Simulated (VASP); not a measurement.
## Y: elastic constants with LDA

Crystal: Y.

```
CELL_PARAMETERS angstrom
3.32324 0.00000 0.00000
-1.66162 2.87801 0.00000
0.00000 0.00000 5.26937
ATOMIC_POSITIONS crystal
Y 0.33333 0.66667 0.25000
Y 0.66667 0.33333 0.75000
```

```
Program                   : VASP 6.6.1
Task                      : elastic constants
Functional                : LDA
Potentials or basis       : VASP PAW LDA potentials, release 64 (Y_sv)
Cutoff                    : 600 eV
k mesh                    : 16 × 16 × 8
Occupations               : fermi-dirac, width 0.1 eV
Spin                      : no spin polarisation
Dipole correction         : no
Ions in elastic constants : relaxed
Further INCAR settings    : ALGO = Normal; EDIFF = 1e-08; IBRION = 6; POTIM = 0.015; NSW = 1; ISIF = 3
```

- Voigt bulk modulus: 72 GPa
- Highest phonon frequency at Γ: 174 cm⁻¹

Phonon frequencies in cm⁻¹ (negative: imaginary):
```csv
q point,frequencies
"(0.000, 0.000, 0.000)",0 0 0 78 78 174
```

Elastic tensor in Voigt notation (GPa, in the Cartesian axes of the cell as first typed):
```
110  47  52   0   0   0
 47 110  52   0   0   0
 52  52 127   0   0   0
  0   0   0  25   0   0
  0   0   0   0  25   0
  0   0   0   0   0  31
```

Clamped-ion elastic tensor (GPa):
```
118  39  52   0   0   0
 39 118  52   0   0   0
 52  52 127   0   0   0
  0   0   0  25   0   0
  0   0   0   0  25   0
  0   0   0   0   0  40
```

Wall time 19 min on 4 MPI ranks on Intel(R) Xeon(R) 6975P-C (Granite Rapids), with other jobs on the host, peak memory 0.96 GiB a rank.

Note on the elastic constants: the cell is under a pressure of 9.8 GPa, the mean of the first three numbers on the first "in kB" line of OUTCAR. By the convention of its IBRION = 6 tables, VASP leaves the pressure out of the nine constants of the upper-left block (C11, C12, …, C33). The slopes of stress against strain, which give the moduli and decide stability, include it. So 9.8 GPa was added to those nine, and the others, such as C44, are unchanged. That makes C11 110 GPa in place of 100, and the Voigt bulk modulus 72 GPa in place of 62.

Caveat: the cell is under stress, which shifts elastic constants.
